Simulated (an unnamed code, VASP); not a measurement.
# One calculation of Al9H, two programs

INCAR

```
PREC     = Accurate       # precision mode
ENCUT    = 520            # plane-wave cutoff, eV
EDIFF    = 1E-6           # SCF threshold, eV
ISMEAR   = 0              # smearing method
SIGMA    = 0.1            # smearing width, eV
LREAL    = F              # projectors in reciprocal space
LASPH    = T              # aspherical terms in the spheres
NELM     = 80             # most SCF steps
ALGO     = Normal         # electronic algorithm
ISIF     = 2              # what is computed and relaxed
LWAVE    = F              # write WAVECAR
LCHARG   = T              # write CHGCAR
LDIPOL   = T            
IDIPOL   = 3            
DIPOL    = 0.5 0.5 0.307
GGA      = PE             # functional
LELF     = T              # ELF
LVHAR    = T            
LVACPOTAV= T            
NBANDS   = 25             # bands
```

The input KPOINTS:

```
regular mesh
0
Gamma
  9 3 1
```

Contents of POSCAR:

```
Al9H
1.0
    2.8543223330      0.0000000000      0.0000000000
   -1.4271611665      9.7033329366      0.0000000000
    0.0000000000      0.0000000000     21.7902708969
Al H
9 1
Direct
    0.5324485604      0.0648971207      0.1835681630
    0.6709687938      0.3419375876      0.2292758741
    0.2986728405      0.5973456810      0.2384174163
    0.9263768872      0.8527537744      0.2475589585
    0.0639738222      0.1277383808      0.2937147080
    0.1995905480      0.4042696935      0.3452583266
    0.8288544886      0.6597110299      0.3524478004
    0.4526361687      0.9111292155      0.3607640453
    0.5925232094      0.1814597089      0.4034034702
    1.2175232094      0.8064597089      0.4121229580
```

Input for the unnamed code:

```yaml
crystal:
  lattice:
    - [2.854322333, 0.0, 0.0]
    - [-1.4271611665, 9.7033329366, 0.0]
    - [0.0, 0.0, 21.7902708969]
  atoms:
    - { symbol: Al, position: [0.5324485604, 0.0648971207, 0.183568163] }
    - { symbol: Al, position: [0.6709687938, 0.3419375876, 0.2292758741] }
    - { symbol: Al, position: [0.2986728405, 0.597345681, 0.2384174163] }
    - { symbol: Al, position: [0.9263768872, 0.8527537744, 0.2475589585] }
    - { symbol: Al, position: [0.0639738222, 0.1277383808, 0.293714708] }
    - { symbol: Al, position: [0.199590548, 0.4042696935, 0.3452583266] }
    - { symbol: Al, position: [0.8288544886, 0.6597110299, 0.3524478004] }
    - { symbol: Al, position: [0.4526361687, 0.9111292155, 0.3607640453] }
    - { symbol: Al, position: [0.5925232094, 0.1814597089, 0.4034034702] }
    - { symbol: H, position: [1.2175232094, 0.8064597089, 0.412122958] }
basis:
  ecutwfc: 420
kpoints:
  mp_grid: { grid: [9, 3, 1] }
hamiltonian:
  xc: pbe
scf:
  occupations: { method: gaussian, width: 0.1 }
output:
  forces: true
  eigenvalues: true
efield:
  axis: 3
  dipole_correction: true
  ramp_width: 0.04
```

Alike in both runs: task single point; functional PBE; k mesh 9 × 3 × 1; occupations gaussian, width 0.1 eV; no spin polarisation.

```csv
,VASP,unnamed code
version,VASP 6.6.1,unnamed code
potentials or method,"VASP PAW PBE potentials, release 64 (Al, H)","scalar-relativistic, plane waves, PAW"
plane-wave cutoff (eV),520,420
valence electrons in the cell,28,28
```

VASP gave:

```
gap on the k mesh at the Fermi level (eV)  : none
rms of the force components (eV/Å)         : 0.311
work function, face that differs most (eV) : 4.20
```

Q: What did the unnamed code give for the same quantities?

A: gap on the k mesh at the Fermi level (eV): none; rms of the force components (eV/Å): 0.312; work function, face that differs most (eV): 4.20.

Atom by atom the forces differ by 0.001 eV/Å (rms over components). A gap of «none» marks a metal or a gap that the smearing closes. The functional is the same, so the differences come from potentials, cutoffs and numerics.

How long it took:

- unnamed code: 12 s of wall time on 1 thread of an Intel Xeon 6975P-C (Granite Rapids), started by `dft run input.yaml --threads 1 --pin off --max-ram 3072MiB --backend cpu --events-out ev --progress --plain --runs-dir out`.

Each run was timed once on a shared host, so it is rough. A time includes anything else that the run computed. The unnamed code was a development build.
